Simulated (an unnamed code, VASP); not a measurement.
## SnSe: VASP beside the unnamed code

```
Sn Se
1.0
     3.92049    0.00000    0.00000
    -1.96025    3.39524    0.00000
     0.00000    0.00000   24.87122
Sn Se
1 1
Direct
  0.33333 0.66667 0.34143
  0.66667 0.33333 0.40383
```

Alike in both runs: functional PBE; k mesh 6 × 6 × 1; occupations gaussian, width 0.1 eV; no spin polarisation.

The unnamed code relaxed the structure, and its values are those at the end. VASP's run is a single point on that final structure, the one shown.

|  | VASP | unnamed code |
| --- | --- | --- |
| version | VASP 6.6.1 | unnamed code |
| potentials or method | VASP PAW PBE potentials, release 64 (Sn_d, Se) | scalar-relativistic, plane waves, PAW |
| plane-wave cutoff (eV) | 400 | 420 |
| valence electrons in the cell | 20 | 30 |

The unnamed code gave:

| Property | Result |
| --- | --- |
| gap on the k mesh at the Fermi level (eV) | 2.29 |
| least direct gap on the mesh (eV) | 2.47 |
| rms of the force components (eV/Å) | 0.001 |

Q: What did VASP give for the same quantities?

A: gap on the k mesh at the Fermi level (eV): 2.27; least direct gap on the mesh (eV): 2.45; rms of the force components (eV/Å): 0.019.

VASP's potentials hold 20 valence electrons a cell and the unnamed code's 30, so a difference there can come from the potentials and not from the codes. The unnamed code's warnings: slab cell height set.

Run times:

|  | VASP | unnamed code |
| --- | --- | --- |
| wall time | not given | 19 s |
| run on | 1 core | 4 threads |
| processor | Intel Xeon Platinum 8259CL (Skylake/Cascade Lake) | Intel Xeon Platinum 8488C (Sapphire Rapids) |
| launch command | `mpirun -np 1 vasp_std > vasp.out` | `dft run input.yaml --threads 4 --pin off --max-ram 11264MiB --backend cpu --events-out ev --progress --plain --runs-dir out` |

Each run was timed once on a host shared with other jobs, which can slow it. The unnamed code's time covers its whole relaxation, of 10 steps. The unnamed code was a development build. These times show the scale of the cost.
